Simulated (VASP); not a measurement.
Set up this calculation in VASP 6.6.1, as the native input.

| Quantity | Value |
| --- | --- |
| Task | single point |
| Functional | LDA |
| Potentials or basis | VASP PAW LDA potentials, release 64 (Si, O) |
| Cutoff | 600 eV |
| k mesh | 6 × 6 × 8 |
| Occupations | gaussian, width 0.05 eV |
| Spin | no spin polarisation |
| Dipole correction | no |
| Further INCAR settings | ALGO = Normal; EDIFF = 1e-06; NBANDS = 25 |

The structure of SiO2 lies in POSCAR:

```
SiO2
1.0
    4.1548619926      0.0000000000      0.0000000000
    0.0000000000      4.1548619926      0.0000000000
    0.0000000000      0.0000000000      2.6614337312
Si O
2 4
Direct
    0.5000000000      0.5000000000      0.5000000000
    0.0000000000      0.0000000000      0.0000000000
    0.6944352006      0.6665161024     -0.2179276505
    0.1944352006      0.8055647994      0.5000000000
    0.3055647994      0.3055647994      0.0000000000
    0.8055647994      0.1944352006      0.5000000000
```

This cell differs from its parent crystal: atom 3 (O) moved by -0.116 Å along [0 1 0] and -0.580 Å along [0 0 1].

The input as run:

INCAR

```
SYSTEM = SiO2
ALGO = Normal
EDIFF = 1E-6
ENCUT = 600
GGA = CA
GGA_COMPAT = .False.
ISIF = 2
ISMEAR = 0
LASPH = .True.
LCHARG = .False.
LREAL = .False.
LWAVE = .False.
NBANDS = 25
NELM = 120
PREC = Accurate
SIGMA = 0.05
```

KPOINTS

```
k-points
0
Gamma
  6 6 8
  0 0 0
```

Potentials or basis: VASP PAW LDA potentials, release 64 (Si, O).

Run with:

```console
$ cat potpaw_LDA.64/Si/POTCAR potpaw_LDA.64/O/POTCAR > POTCAR
$ mpirun -np 1 vasp_std > vasp.out
```

Results of the run:

The pressure is 42.2 GPa. The largest force is 27.807 eV/Å. The band gap on the k mesh is 4.73 eV.

Caveat: the cell differs from its parent crystal (atom 3 (O) moved by -0.116 Å along [0 1 0] and -0.580 Å along [0 0 1]); the cell stands under pressure; forces of over 1 eV/Å act on the atoms, so gaps and moduli don't describe the material at rest.

It took 4.4 min on 1 thread of Intel Xeon 8259CL, on a shared host, peak memory 0.26 GiB.
